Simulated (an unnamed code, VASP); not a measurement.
## One calculation of La2In8Ir, two programs

```
La In Ir
1.0
     4.70600    0.00000    0.00000
     0.00000    4.70600    0.00000
     0.00000    0.00000   12.31200
La In Ir
2 8 1
Direct
  0.00000 0.00000 0.80560
  0.00000 0.00000 0.19440
  0.50000 0.00000 0.00000
  0.00000 0.50000 0.00000
  0.00000 0.50000 0.61995
  0.50000 0.00000 0.61995
  0.00000 0.50000 0.38005
  0.50000 0.00000 0.38005
  0.50000 0.50000 0.80799
  0.50000 0.50000 0.19201
  0.00000 0.00000 0.50000
```

Alike in both runs: functional PBE; k mesh 7 × 7 × 3; occupations fermi-dirac, width 0.05 eV; no spin polarisation.

The unnamed code relaxed the structure, and its values are those at the end. VASP's run is a single point on that final structure, the one shown.

|  | VASP | unnamed code |
| --- | --- | --- |
| version | VASP 6.6.1 | unnamed code |
| potentials or method | VASP PAW PBE potentials, release 64 (La, In_d, Ir) | plane-wave PAW, scalar-relativistic |
| plane-wave cutoff (eV) | 520 | 420 |
| valence electrons in the cell | 135 | 143 |

```tsv
	VASP	unnamed code	unnamed code less VASP
pressure (GPa)	2.7	2.7	+0.05
rms of the force components (eV/Å)	0.007	0.006	-0.0007
```

With one functional, cell and mesh, what is left measures potentials, basis and numerics. VASP's potentials hold 135 valence electrons a cell and the unnamed code's 143, so a difference there can come from the potentials and not from the codes. The unnamed code's warnings: stress scf threshold loose.

Spin-orbit coupling is off throughout.

How long it took:

- unnamed code: 125 s of wall time on 1 thread of an Arm Neoverse V1, started by `dft run input.yaml --threads 1 --pin off --max-ram 3072MiB --backend cpu --events-out ev --progress --plain --runs-dir out`.

Each run was timed once on a host shared with other jobs, which can slow it. The unnamed code's time covers its whole relaxation, of 4 steps. The unnamed code was a development build. These times show the scale of the cost.
